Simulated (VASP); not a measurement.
# Os (Pm-3n) in VASP: notebook

The runs below take Os through single point, relaxation of cell and atoms, with r2SCAN.

Everything below comes from runs of VASP 6.6.1. Logs are shortened: lines on timing, memory, paths and dates and some standing lists are left out, and cuts for length are marked.

## 1. The cell of the first run

It takes space group Pm-3n (No. 223, cubic). The conventional cell has a = 4.879 Å, b = 4.879 Å, c = 4.879 Å, α = 90.00°, β = 90.00°, γ = 90.00°. Within 3.6 Å of Os (site symmetry m-3) lie 12 Os at 2.73 Å. Within 3.2 Å of Os (site symmetry -4m2) lie 14 Os at 2.44 to 2.99 Å.

## 2. Single point, r2SCAN

File POSCAR:

```
Os
1.0
    4.8787060229      0.0000000000      0.0000000000
    0.0000000000      4.8787060229      0.0000000000
    0.0000000000      0.0000000000      4.8787060229
Os
8
Direct
    0.0000000000      0.0000000000      0.0000000000
    0.5000000000      0.5000000000      0.5000000000
    0.2500000000      0.0000000000      0.5000000000
    0.7500000000      0.0000000000      0.5000000000
    0.5000000000      0.2500000000      0.0000000000
    0.5000000000      0.7500000000      0.0000000000
    1.0000000000      0.5000000000      0.2500000000
    1.0000000000      0.5000000000      0.7500000000
```

File INCAR.step1:

```
  ALGO = Normal
  EDIFF = 1E-4
  ENCUT = 520
  GGA = PE
  ISMEAR = -1
  LASPH = True
  LCHARG = False
  LREAL = False
  LWAVE = True
  NBANDS = 42
  NELM = 80
  PREC = Accurate
  SIGMA = 0.1
```

File INCAR.step2:

```
  ALGO = Normal
  EDIFF = 1E-6
  ENCUT = 520
  ISIF = 2
  ISMEAR = -1
  ISTART = 1
  LASPH = True
  LCHARG = False
  LMIXTAU = True
  LREAL = False
  LWAVE = False
  METAGGA = R2SCAN
  NBANDS = 42
  NELM = 80
  PREC = Accurate
  SIGMA = 0.1
```

File KPOINTS:

```
k-points
0
Gamma
  5 5 5
```

Potentials or basis: VASP PAW PBE potentials, release 64 (Os).

The run is started by

```sh
$ cat potpaw_PBE.64/Os/POTCAR > POTCAR
$ cp INCAR.step1 INCAR
$ mpirun -np 1 vasp_std > vasp.out
$ cp INCAR.step2 INCAR
$ mpirun -np 1 vasp_std > vasp.out
```

OUTCAR:

```text
EDIFF = 1E-6
   ENCUT = 520
   ISIF = 2
   ISMEAR = -1
   ISTART = 1
   LASPH = True
   LREAL = False
   METAGGA = R2SCAN
   NELM = 80
   PREC = Accurate

 ion  position               nearest neighbor table
   1  0.000  0.000  0.000-   3 2.73   4 2.73   5 2.73   6 2.73   7 2.73   8 2.73   3 2.73   4 2.73
                             7 2.73   8 2.73   5 2.73   6 2.73
   2  0.500  0.500  0.500-   3 2.73   4 2.73   5 2.73   6 2.73   7 2.73   8 2.73   5 2.73   6 2.73
                             3 2.73   4 2.73   7 2.73   8 2.73
   3  0.250  0.000  0.500-   4 2.44   4 2.44   1 2.73   1 2.73   2 2.73   2 2.73   8 2.99   5 2.99
                             5 2.99   6 2.99   6 2.99   7 2.99   8 2.99   7 2.99
   4  0.750  0.000  0.500-   3 2.44   3 2.44   1 2.73   1 2.73   2 2.73   2 2.73   8 2.99   5 2.99
                             5 2.99   6 2.99   6 2.99   7 2.99   8 2.99   7 2.99
   5  0.500  0.250  0.000-   6 2.44   6 2.44   1 2.73   2 2.73   2 2.73   1 2.73   8 2.99   4 2.99
                             3 2.99   4 2.99   3 2.99   7 2.99   7 2.99   8 2.99
   6  0.500  0.750  0.000-   5 2.44   5 2.44   1 2.73   2 2.73   2 2.73   1 2.73   8 2.99   4 2.99
                             3 2.99   4 2.99   3 2.99   7 2.99   7 2.99   8 2.99
   7  0.000  0.500  0.250-   8 2.44   8 2.44   1 2.73   2 2.73   1 2.73   2 2.73   3 2.99   4 2.99
                             5 2.99   3 2.99   4 2.99   6 2.99   5 2.99   6 2.99
   8  0.000  0.500  0.750-   7 2.44   7 2.44   1 2.73   2 2.73   1 2.73   2 2.73   3 2.99   4 2.99
                             5 2.99   3 2.99   4 2.99   6 2.99   5 2.99   6 2.99

  LATTYP: Found a simple cubic cell.
 ALAT       =     4.8787060229

  Lattice vectors:

 A1 = (   4.8787060229,   0.0000000000,   0.0000000000)
 A2 = (   0.0000000000,   4.8787060229,   0.0000000000)
 A3 = (   0.0000000000,   0.0000000000,   4.8787060229)

Analysis of symmetry for initial positions (statically):
=====================================================================
 Subroutine PRICEL returns:
 Original cell was already a primitive cell.

 Routine SETGRP: Setting up the symmetry group for a
 simple cubic supercell.

 Subroutine GETGRP returns: Found 48 space group operations
 (whereof 24 operations were pure point group operations)
 out of a pool of 48 trial point group operations.

The static configuration has the point symmetry T_h .
 The point group associated with its full space group is O_h .

Analysis of symmetry for dynamics (positions and initial velocities):
=====================================================================
 Subroutine PRICEL returns:
 Original cell was already a primitive cell.

 Routine SETGRP: Setting up the symmetry group for a
 simple cubic supercell.

 Subroutine GETGRP returns: Found 48 space group operations
 (whereof 24 operations were pure point group operations)
 out of a pool of 48 trial point group operations.

The dynamic configuration has the point symmetry T_h .
 The point group associated with its full space group is O_h .

 Subroutine INISYM returns: Found 48 space group operations
 (whereof 24 operations are pure point group operations),
 and found     1 'primitive' translations

----------------------------------------------------------------------------------------

                                     Primitive cell

  volume of cell :     116.1219

  direct lattice vectors                    reciprocal lattice vectors
     4.878706023  0.000000000  0.000000000     0.204972383  0.000000000  0.000000000
     0.000000000  4.878706023  0.000000000     0.000000000  0.204972383  0.000000000
     0.000000000  0.000000000  4.878706023     0.000000000  0.000000000  0.204972383

  length of vectors
     4.878706023  4.878706023  4.878706023     0.204972383  0.204972383  0.204972383

  position of ions in fractional coordinates (direct lattice)
     0.000000000  0.000000000  0.000000000
     0.500000000  0.500000000  0.500000000
     0.250000000  0.000000000  0.500000000
     0.750000000  0.000000000  0.500000000
     0.500000000  0.250000000  0.000000000
     0.500000000  0.750000000  0.000000000
     0.000000000  0.500000000  0.250000000
     0.000000000  0.500000000  0.750000000

  ion indices of the primitive-cell ions
   primitive index   ion index
                 1           1
                 2           2
                 3           3
                 4           4
                 5           5
                 6           6
                 7           7
                 8           8

----------------------------------------------------------------------------------------

 KPOINTS: k-points

Automatic generation of k-mesh.
 Grid dimensions read from file:
 generate k-points for:    5    5    5

 Generating k-lattice:

  Cartesian coordinates                     Fractional coordinates (reciprocal lattice)
     0.040994477  0.000000000  0.000000000     0.200000000  0.000000000  0.000000000
     0.000000000  0.040994477  0.000000000     0.000000000  0.200000000  0.000000000
     0.000000000  0.000000000  0.040994477     0.000000000  0.000000000  0.200000000

  Length of vectors
     0.040994477  0.040994477  0.040994477

  Shift w.r.t. Gamma in fractional coordinates (k-lattice)
     0.000000000  0.000000000  0.000000000

 Subroutine IBZKPT returns following result:
 ===========================================

 Found     10 irreducible k-points:

 Following reciprocal coordinates:
            Coordinates               Weight
  0.000000  0.000000  0.000000      1.000000
  0.200000  0.000000  0.000000      6.000000
  0.400000  0.000000  0.000000      6.000000
  0.200000  0.200000  0.000000     12.000000
  0.400000  0.200000  0.000000     24.000000
  0.400000  0.400000  0.000000     12.000000
  0.200000  0.200000  0.200000      8.000000
  0.400000  0.200000  0.200000     24.000000
  0.400000  0.400000  0.200000     24.000000
  0.400000  0.400000  0.400000      8.000000
   k-points           NKPTS =     10   k-points in BZ     NKDIM =     10   number of bands    NBANDS=     42
   number of dos      NEDOS =    301   number of ions     NIONS =      8
   total plane-waves  NPLWV =  46656
   dimension x,y,z NGX =    36 NGY =   36 NGZ =   36
   dimension x,y,z NGXF=    72 NGYF=   72 NGZF=   72
   ions per type =               8
   NGX,Y,Z   is equivalent  to a cutoff of  12.27, 12.27, 12.27 a.u.
   NGXF,Y,Z  is equivalent  to a cutoff of  24.53, 24.53, 24.53 a.u.
 SYSTEM =  unknown system
   PREC   = accura    normal or accurate (medium, high low for compatibility)
   ISTART =      1    job   : 0-new  1-cont  2-samecut
   ICHARG =      0    charge: 1-file 2-atom 10-const
   ISPIN  =      1    spin polarized calculation?
   LNONCOLLINEAR =      F non collinear calculations
   LSORBIT =      F    spin-orbit coupling
   LASPH  =      T    aspherical Exc in radial PAW
   ENCUT  =  520.0 eV  38.22 Ry    6.18 a.u.   9.07  9.07  9.07*2*pi/ulx,y,z
   NELM   =     80;   NELMIN=  2; NELMDL=  0     # of ELM steps
   EDIFF  = 0.1E-05   stopping-criterion for ELM
   LREAL  =      F    real-space projection
   EDIFFG = 0.1E-04   stopping-criterion for IOM
   NSW    =      0    number of steps for IOM
   IBRION =     -1    ionic relax: 0-MD 1-quasi-New 2-CG
   NFREE  =      0    steps in history (QN), initial steepest desc. (CG)
   ISIF   =      2    stress and relaxation
   ISYM   =      2    0-nonsym 1-usesym 2-fastsym
   POTIM  = 0.5000    time-step for ionic-motion
   TEBEG  =    0.0;   TEEND  =   0.0 temperature during run
   PSTRESS=    0.0 pullay stress
   NELECT =      64.0000    total number of electrons
   NUPDOWN=      -1.0000    fix difference up-down
   EMIN   =  10.00;   EMAX   =-10.00  energy-range for DOS
   EFERMI =   0.00;   METHOD = LEGACY
   ISMEAR =    -1;   SIGMA  =   0.10  broadening in eV -4-tet -1-fermi 0-gaus
   EFERMI_NEDOS =   21; number of points for ismear=-14 and -15
   IALGO  =     38    algorithm
   IMIX   =      4    mixing-type and parameters
     AMIX     =   0.40;   BMIX     =  1.00
     AMIX_MAG =   1.60;   BMIX_MAG =  1.00
  volume/ion in A,a.u.               =      14.52        97.95
  Fermi-wavevector in a.u.,A,eV,Ry     =   1.342240  2.536466 24.512367  1.801608
  Thomas-Fermi vector in A             =   2.470410
   LORBIT       =      0    0 simple, 1 ext, 2 COOP (PROOUT), +10 PAW based schemes
   METAGGA = R2SCAN    functional components
   LHFCALC =     F    Hartree Fock is set to
   AEXX    =    0.0000 exact exchange contribution
   IVDW    =     0    specifies the selected vdW correction
   LEPSILON=     F    determine dielectric tensor
   LRPA    =     F    only Hartree local field effects (RPA)
 non-spin polarized calculation
  energy-cutoff  :      520.00
  volume of cell :      116.12
 maximum number of plane-waves:      3145
   NGX = 19   NGY = 19   NGZ = 19

 number of electron      63.9999984 magnetization

 Free energy of the ion-electron system (eV)
  ---------------------------------------------------
  ext. energy  EPLUGINS =         0.00000000
  ---------------------------------------------------
  free energy    TOTEN  =      -419.03383825 eV

  energy without entropy =     -418.72947629  energy(sigma->0) =     -418.88165727

 E-fermi :   8.9550     XC(G=0): -15.1119

 val. band max:        8.9087811286   @ k =   0.4000   0.4000   0.0000
 cond. band min:       9.0646118046   @ k =   0.2000   0.2000   0.0000
 fundamental gap:      0.1558306760
 Fermi energy:         8.9549554632

 k-point     1 :       0.0000    0.0000    0.0000
  band No.  band energies     occupation
      1      -2.3737      2.00000
      2       0.8066      2.00000
      3       0.8066      2.00000
      4       2.1591      2.00000
      5       2.4239      2.00000
      6       2.4239      2.00000
[... 34 lines left out ...]
     41      11.1935      0.00000
     42      13.0238      0.00000
[... 364 lines left out ...]
      2       1.7063      2.00000
      3       1.7063      2.00000
      4       2.1067      2.00000
      5       2.1207      2.00000
      6       2.1207      2.00000
[... 34 lines left out ...]
     41      10.5542      0.00000
     42      10.7727      0.00000

------------------------ aborting loop because EDIFF is reached ----------------------------------------

  FORCE on cell =-STRESS in cart. coord.  units (eV):
  Direction    XX          YY          ZZ          XY          YZ          ZX
  --------------------------------------------------------------------------------------
  -------------------------------------------------------------------------------------
  Total        0.7745147      0.7745147      0.7745147     -0.0000000      0.0000000      0.0000000
  in kB       10.6862744     10.6862744     10.6862744     -0.0000000      0.0000000      0.0000000
  external PRESSURE =      10.6862744 kB  Pullay stress =       0.0000000 kB

 VOLUME and BASIS-vectors are now :
 -----------------------------------------------------------------------------
  energy-cutoff  :      520.00
  volume of cell :      116.12
      direct lattice vectors                 reciprocal lattice vectors
     4.878706023  0.000000000  0.000000000     0.204972383  0.000000000  0.000000000
     0.000000000  4.878706023  0.000000000     0.000000000  0.204972383  0.000000000
     0.000000000  0.000000000  4.878706023     0.000000000  0.000000000  0.204972383

 POSITION                                       TOTAL-FORCE (eV/Angst)
 -----------------------------------------------------------------------------------
      0.00000      0.00000      0.00000        -0.000000     -0.000000      0.000000
      2.43935      2.43935      2.43935        -0.000000     -0.000000      0.000000
      1.21968      0.00000      2.43935         0.000000      0.000000      0.000000
      3.65903      0.00000      2.43935        -0.000000      0.000000     -0.000000
      2.43935      1.21968      0.00000        -0.000000      0.000000     -0.000000
      2.43935      3.65903      0.00000         0.000000     -0.000000      0.000000
      0.00000      2.43935      1.21968        -0.000000     -0.000000      0.000000
      0.00000      2.43935      3.65903        -0.000000      0.000000     -0.000000
 -----------------------------------------------------------------------------------
    total drift:                                0.000000      0.000000     -0.000000

  FREE ENERGIE OF THE ION-ELECTRON SYSTEM (eV)
  ---------------------------------------------------
  free  energy   TOTEN  =      -419.0338382471 eV

  energy  without entropy=     -418.7294762881  energy(sigma->0) =     -418.88165727
```

Wall time 1.8 min (1 thread of Intel Xeon 8481C, shared host); peak memory 0.23 GiB.

Results:

```yaml
Free_energy: -419.0338 eV
Pressure: 1.1 GPa
Band_gap_on_the_k_mesh: zero (bands 32 and 33 overlap by 0.56 eV)
```

Caveat: the PAW data sets were made with another functional, which shifts forces and pressure a little; spin-orbit coupling is left out, which moves the levels of the heavy elements.

## 3. Single point, r2SCAN

POSCAR is that of step 2.

Changes to INCAR.step1 since step 2:

```diff
@@ -10,3 +10,3 @@
   NBANDS = 42
-  NELM = 80
+  NELM = 60
   PREC = Accurate
```

Changes to INCAR.step2 since step 2:

```diff
@@ -13,3 +13,3 @@
   NBANDS = 42
-  NELM = 80
+  NELM = 60
   PREC = Accurate
```

File KPOINTS:

```
k-points
0
Gamma
  7 7 7
```

Potentials or basis: VASP PAW PBE potentials, release 64 (Os).

The run is started by

```sh
$ cat potpaw_PBE.64/Os/POTCAR > POTCAR
$ cp INCAR.step1 INCAR
$ mpirun -np 1 vasp_std > vasp.out
$ cp INCAR.step2 INCAR
$ mpirun -np 1 vasp_std > vasp.out
```

It took 3.3 min on 1 thread of Intel Xeon 8481C, shared host; peak memory 0.25 GiB.

It converged, with:

| Quantity | Value |
| --- | --- |
| Free energy | -419.0377 eV |
| Pressure | 0.6 GPa |
| Band gap on the k mesh | zero (bands 32 and 33 overlap by 0.70 eV) |

Levels at points of the mesh, in eV from the Fermi level:
| k point | band 30 | band 31 | band 32 | band 33 | band 34 | band 35 |
| --- | --- | --- | --- | --- | --- | --- |
| (0.00, 0.00, 0.00) | -0.72 | -0.72 | -0.41 | -0.41 | 0.47 | 0.47 |

Caveat: the PAW data sets were made with another functional, which shifts forces and pressure a little; spin-orbit coupling is left out, which moves the levels of the heavy elements.

[end of part 1 of 2]

The gap in the log of VASP goes by the Fermi energy; the results here count the filled bands.